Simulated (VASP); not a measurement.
# Fe (Fd-3m) in VASP: single point with PBEsol

Aim: the single point of Fe with PBEsol.

All numbers are computed with VASP 6.6.1; they aren't measurements. Logs are shortened: lines on timing, memory, paths and dates and some standing lists are left out, and cuts for length are marked.

## Step 1: The cell of the first run

It takes space group Fd-3m (No. 227, cubic). The conventional cell has a = 4.803 Å, b = 4.803 Å, c = 4.803 Å, α = 90.00°, β = 90.00°, γ = 90.00°. Fe (site symmetry -43m) has 4 Fe at 2.08 Å within 2.8 Å.

This isn't the form of Fe at room conditions, which is bcc.

## Step 2: Single point, PBEsol

Input file INCAR:

```
SYSTEM = Fe
PREC     = Accurate       ! precision mode
ENCUT    = 690            ! plane-wave cutoff, eV
EDIFF    = 1E-6           ! SCF threshold, eV
ISMEAR   = 0              ! smearing method
SIGMA    = 0.1            ! smearing width, eV
LREAL    = .False.        ! projectors in reciprocal space
LASPH    = .True.         ! aspherical terms in the spheres
NELM     = 120            ! most SCF steps
ALGO     = Normal         ! electronic algorithm
ISIF     = 2              ! what is computed and relaxed
LWAVE    = .False.        ! write WAVECAR
LCHARG   = .False.        ! write CHGCAR
GGA      = PS             ! functional
NBANDS   = 23             ! bands
GGA_COMPAT= .False.
```

Input file KPOINTS:

```
regular mesh
0
Gamma
  6 6 6
  0 0 0
```

Input file POSCAR:

```
Fe
1.0
    0.0000000000      2.4017191494      2.4017191494
    2.4017191494      0.0000000000      2.4017191494
    2.4017191494      2.4017191494      0.0000000000
Fe
2
Direct
    0.5000000000      0.5000000000      0.5000000000
    0.7500000000      0.7500000000      0.7500000000
```

Potentials or basis: VASP PAW PBE potentials, release 64 (Fe_sv).

Command:

```sh
> cat potpaw_PBE.64/Fe_sv/POTCAR > POTCAR
> mpirun -np 1 vasp_std > vasp.out
```

OUTCAR:

```text
SYSTEM = Fe
   PREC = Accurate
   ENCUT = 690
   EDIFF = 1E-6
   ISMEAR = 0
   LREAL = .False.
   LASPH = .True.
   NELM = 120
   ISIF = 2
   GGA = PS

 ion  position               nearest neighbor table
   1  0.500  0.500  0.500-   2 2.08   2 2.08   2 2.08   2 2.08
   2  0.750  0.750  0.750-   1 2.08   1 2.08   1 2.08   1 2.08

  LATTYP: Found a face centered cubic cell.
 ALAT       =     4.8034382988

  Lattice vectors:

 A1 = (   0.0000000000,   2.4017191494,   2.4017191494)
 A2 = (   2.4017191494,   0.0000000000,   2.4017191494)
 A3 = (   2.4017191494,   2.4017191494,   0.0000000000)

Analysis of symmetry for initial positions (statically):
=====================================================================
 Subroutine PRICEL returns:
 Original cell was already a primitive cell.

 Routine SETGRP: Setting up the symmetry group for a
 face centered cubic supercell.

 Subroutine GETGRP returns: Found 48 space group operations
 (whereof 24 operations were pure point group operations)
 out of a pool of 48 trial point group operations.

The static configuration has the point symmetry T_d .
 The point group associated with its full space group is O_h .

Analysis of symmetry for dynamics (positions and initial velocities):
=====================================================================
 Subroutine PRICEL returns:
 Original cell was already a primitive cell.

 Routine SETGRP: Setting up the symmetry group for a
 face centered cubic supercell.

 Subroutine GETGRP returns: Found 48 space group operations
 (whereof 24 operations were pure point group operations)
 out of a pool of 48 trial point group operations.

The dynamic configuration has the point symmetry T_d .
 The point group associated with its full space group is O_h .

 Subroutine INISYM returns: Found 48 space group operations
 (whereof 24 operations are pure point group operations),
 and found     1 'primitive' translations

----------------------------------------------------------------------------------------

                                     Primitive cell

  volume of cell :      27.7075

  direct lattice vectors                    reciprocal lattice vectors
     0.000000000  2.401719149  2.401719149    -0.208184208  0.208184208  0.208184208
     2.401719149  0.000000000  2.401719149     0.208184208 -0.208184208  0.208184208
     2.401719149  2.401719149  0.000000000     0.208184208  0.208184208 -0.208184208

  length of vectors
     3.396543794  3.396543794  3.396543794     0.360585626  0.360585626  0.360585626

  position of ions in fractional coordinates (direct lattice)
     0.500000000  0.500000000  0.500000000
     0.750000000  0.750000000  0.750000000

  ion indices of the primitive-cell ions
   primitive index   ion index
                 1           1
                 2           2

----------------------------------------------------------------------------------------

 KPOINTS: regular mesh

Automatic generation of k-mesh.
 Grid dimensions read from file:
 generate k-points for:    6    6    6

 Generating k-lattice:

  Cartesian coordinates                     Fractional coordinates (reciprocal lattice)
    -0.034697368  0.034697368  0.034697368     0.166666667  0.000000000  0.000000000
     0.034697368 -0.034697368  0.034697368     0.000000000  0.166666667  0.000000000
     0.034697368  0.034697368 -0.034697368     0.000000000  0.000000000  0.166666667

  Length of vectors
     0.060097604  0.060097604  0.060097604

  Shift w.r.t. Gamma in fractional coordinates (k-lattice)
     0.000000000  0.000000000  0.000000000

 Subroutine IBZKPT returns following result:
 ===========================================

 Found     16 irreducible k-points:

 Following reciprocal coordinates:
            Coordinates               Weight
  0.000000  0.000000  0.000000      1.000000
  0.166667  0.000000  0.000000      8.000000
  0.333333  0.000000  0.000000      8.000000
  0.500000  0.000000  0.000000      4.000000
  0.166667  0.166667  0.000000      6.000000
  0.333333  0.166667  0.000000     24.000000
[... 8 lines left out ...]
 -0.333333  0.333333  0.166667     24.000000
 -0.333333  0.500000  0.166667     12.000000
   k-points           NKPTS =     16   k-points in BZ     NKDIM =     16   number of bands    NBANDS=     23
   number of dos      NEDOS =    301   number of ions     NIONS =      2
   total plane-waves  NPLWV =  27000
   dimension x,y,z NGX =    30 NGY =   30 NGZ =   30
   dimension x,y,z NGXF=    60 NGYF=   60 NGZF=   60
   ions per type =               2
   NGX,Y,Z   is equivalent  to a cutoff of  14.68, 14.68, 14.68 a.u.
   NGXF,Y,Z  is equivalent  to a cutoff of  29.37, 29.37, 29.37 a.u.
 SYSTEM =  Fe
   PREC   = accura    normal or accurate (medium, high low for compatibility)
   ISTART =      0    job   : 0-new  1-cont  2-samecut
   ICHARG =      2    charge: 1-file 2-atom 10-const
   ISPIN  =      1    spin polarized calculation?
   LNONCOLLINEAR =      F non collinear calculations
   LSORBIT =      F    spin-orbit coupling
   LASPH  =      T    aspherical Exc in radial PAW
   ENCUT  =  690.0 eV  50.71 Ry    7.12 a.u.   7.27  7.27  7.27*2*pi/ulx,y,z
   NELM   =    120;   NELMIN=  2; NELMDL= -5     # of ELM steps
   EDIFF  = 0.1E-05   stopping-criterion for ELM
   LREAL  =      F    real-space projection
   EDIFFG = 0.1E-04   stopping-criterion for IOM
   NSW    =      0    number of steps for IOM
   IBRION =     -1    ionic relax: 0-MD 1-quasi-New 2-CG
   NFREE  =      0    steps in history (QN), initial steepest desc. (CG)
   ISIF   =      2    stress and relaxation
   ISYM   =      2    0-nonsym 1-usesym 2-fastsym
   POTIM  = 0.5000    time-step for ionic-motion
   TEBEG  =    0.0;   TEEND  =   0.0 temperature during run
   PSTRESS=    0.0 pullay stress
   NELECT =      32.0000    total number of electrons
   NUPDOWN=      -1.0000    fix difference up-down
   EMIN   =  10.00;   EMAX   =-10.00  energy-range for DOS
   EFERMI =   0.00;   METHOD = LEGACY
   ISMEAR =     0;   SIGMA  =   0.10  broadening in eV -4-tet -1-fermi 0-gaus
   EFERMI_NEDOS =   21; number of points for ismear=-14 and -15
   IALGO  =     38    algorithm
   IMIX   =      4    mixing-type and parameters
     AMIX     =   0.40;   BMIX     =  1.00
     AMIX_MAG =   1.60;   BMIX_MAG =  1.00
  volume/ion in A,a.u.               =      13.85        93.49
  Fermi-wavevector in a.u.,A,eV,Ry     =   1.717615  3.245823 40.139946  2.950203
  Thomas-Fermi vector in A             =   2.794582
   LORBIT       =      0    0 simple, 1 ext, 2 COOP (PROOUT), +10 PAW based schemes
   GGA     = PS    functional components
   LHFCALC =     F    Hartree Fock is set to
   AEXX    =    0.0000 exact exchange contribution
   IVDW    =     0    specifies the selected vdW correction
   LEPSILON=     F    determine dielectric tensor
   LRPA    =     F    only Hartree local field effects (RPA)
 non-spin polarized calculation
 Gauss-broadening in eV      SIGMA  =   0.10
  energy-cutoff  :      690.00
  volume of cell :       27.71
 maximum number of plane-waves:      1158
 NGX is ok and might be reduce to    30

 number of electron      32.0000016 magnetization

 Free energy of the ion-electron system (eV)
  ---------------------------------------------------
  ext. energy  EPLUGINS =         0.00000000
  ---------------------------------------------------
  free energy    TOTEN  =       -15.46352406 eV

  energy without entropy =      -15.45068384  energy(sigma->0) =      -15.45710395

 E-fermi :   8.9446     XC(G=0): -12.4127

 val. band max:        8.8144819691   @ k =   0.3333   0.1667   0.0000
 cond. band min:       8.9758647415   @ k =   0.5000   0.1667   0.0000
 fundamental gap:      0.1613827724
 Fermi energy:         8.9446351728

 k-point     1 :       0.0000    0.0000    0.0000
  band No.  band energies     occupation
      1     -77.9620      2.00000
      2     -77.4957      2.00000
      3     -44.2999      2.00000
      4     -44.2999      2.00000
      5     -44.2999      2.00000
      6     -43.6255      2.00000
[... 15 lines left out ...]
     22      23.6095      0.00000
     23      23.8433      0.00000

 k-point     2 :       0.1667    0.0000    0.0000
  band No.  band energies     occupation
      1     -77.9393      2.00000
      2     -77.5189      2.00000
      3     -44.3210      2.00000
      4     -44.3210      2.00000
      5     -44.2982      2.00000
      6     -43.6307      2.00000
[... 15 lines left out ...]
     22      21.8050      0.00000
     23      23.3189      0.00000

 k-point     3 :       0.3333    0.0000    0.0000
  band No.  band energies     occupation
      1     -77.8838      2.00000
      2     -77.5755      2.00000
      3     -44.3596      2.00000
      4     -44.3596      2.00000
      5     -44.2951      2.00000
      6     -43.6400      2.00000
[... 15 lines left out ...]
     22      20.5020      0.00000
     23      22.1412      0.00000

 k-point     4 :       0.5000    0.0000    0.0000
  band No.  band energies     occupation
      1     -77.8464      2.00000
      2     -77.6134      2.00000
      3     -44.3775      2.00000
      4     -44.3775      2.00000
      5     -44.2944      2.00000
      6     -43.6443      2.00000
[... 15 lines left out ...]
     22      20.0007      0.00000
     23      21.7520      0.00000

 k-point     5 :       0.1667    0.1667    0.0000
  band No.  band energies     occupation
      1     -77.9311      2.00000
      2     -77.5273      2.00000
      3     -44.3449      2.00000
      4     -44.3449      2.00000
      5     -44.2564      2.00000
      6     -43.6731      2.00000
[... 15 lines left out ...]
     22      21.5538      0.00000
     23      22.2283      0.00000

 k-point     6 :       0.3333    0.1667    0.0000
  band No.  band energies     occupation
      1     -77.8838      2.00000
      2     -77.5754      2.00000
      3     -44.3902      2.00000
      4     -44.3831      2.00000
      5     -44.2184      2.00000
      6     -43.7137      2.00000
[... 15 lines left out ...]
     22      19.3537      0.00000
     23      21.2017      0.00000

 k-point     7 :       0.5000    0.1667    0.0000
  band No.  band energies     occupation
      1     -77.8309      2.00000
      2     -77.6291      2.00000
      3     -44.4302      2.00000
      4     -44.3982      2.00000
      5     -44.1972      2.00000
      6     -43.7356      2.00000
[... 145 lines left out ...]
     22      16.9894      0.00000
     23      20.9894      0.00000

 k-point    13 :       0.5000    0.5000    0.0000
  band No.  band energies     occupation
      1     -77.7302      2.00000
      2     -77.7302      2.00000
      3     -44.4557      2.00000
      4     -44.4557      2.00000
      5     -43.9704      2.00000
      6     -43.9704      2.00000
[... 15 lines left out ...]
     22      14.4293      0.00000
     23      20.6539      0.00000

 k-point    14 :       0.5000    0.3333    0.1667
  band No.  band energies     occupation
      1     -77.8309      2.00000
      2     -77.6291      2.00000
      3     -44.4435      2.00000
      4     -44.4082      2.00000
      5     -44.1446      2.00000
      6     -43.7881      2.00000
[... 15 lines left out ...]
     22      16.7937      0.00000
     23      22.7861      0.00000

 k-point    15 :      -0.3333    0.3333    0.1667
  band No.  band energies     occupation
      1     -77.7884      2.00000
      2     -77.6719      2.00000
      3     -44.4632      2.00000
      4     -44.4260      2.00000
      5     -44.0940      2.00000
      6     -43.8379      2.00000
[... 15 lines left out ...]
     22      15.2204      0.00000
     23      22.9014      0.00000

 k-point    16 :      -0.3333    0.5000    0.1667
  band No.  band energies     occupation
      1     -77.7302      2.00000
      2     -77.7302      2.00000
      3     -44.4576      2.00000
      4     -44.4576      2.00000
      5     -43.9671      2.00000
      6     -43.9671      2.00000
[... 15 lines left out ...]
     22      13.2309      0.00000
     23      23.2191      0.00000

------------------------ aborting loop because EDIFF is reached ----------------------------------------

  FORCE on cell =-STRESS in cart. coord.  units (eV):
  Direction    XX          YY          ZZ          XY          YZ          ZX
  --------------------------------------------------------------------------------------
  -------------------------------------------------------------------------------------
  Total       -0.1915172     -0.1915172     -0.1915172     -0.0000000     -0.0000000     -0.0000000
  in kB      -11.0744371    -11.0744371    -11.0744371     -0.0000000     -0.0000000     -0.0000000
  external PRESSURE =     -11.0744371 kB  Pullay stress =       0.0000000 kB

 VOLUME and BASIS-vectors are now :
 -----------------------------------------------------------------------------
  energy-cutoff  :      690.00
  volume of cell :       27.71
      direct lattice vectors                 reciprocal lattice vectors
     0.000000000  2.401719149  2.401719149    -0.208184208  0.208184208  0.208184208
     2.401719149  0.000000000  2.401719149     0.208184208 -0.208184208  0.208184208
     2.401719149  2.401719149  0.000000000     0.208184208  0.208184208 -0.208184208

 POSITION                                       TOTAL-FORCE (eV/Angst)
 -----------------------------------------------------------------------------------
      2.40172      2.40172      2.40172        -0.000000     -0.000000     -0.000000
      3.60258      3.60258      3.60258         0.000000      0.000000      0.000000
 -----------------------------------------------------------------------------------
    total drift:                                0.000000     -0.000000      0.000000

  FREE ENERGIE OF THE ION-ELECTRON SYSTEM (eV)
  ---------------------------------------------------
  free  energy   TOTEN  =       -15.4635240646 eV

  energy  without entropy=      -15.4506838383  energy(sigma->0) =      -15.45710395
```

Run time: 18 s. Hardware: 1 thread of AMD EPYC 7R43 (Zen 3), shared host; peak memory 0.13 GiB.

Results:

```yaml
Free_energy: -15.4635 eV
Pressure: -1.1 GPa
Band_gap_on_the_k_mesh: zero (bands 16 and 17 overlap by 0.72 eV)
```

Caveat: the k points lie up to 0.38 Å⁻¹ apart, too coarse for converged energies and pressures of a metal; the PAW data sets were made with another functional, which shifts forces and pressure a little; the run has no spin polarisation.

The gap in the log of VASP goes by the Fermi energy; the results here count the filled bands.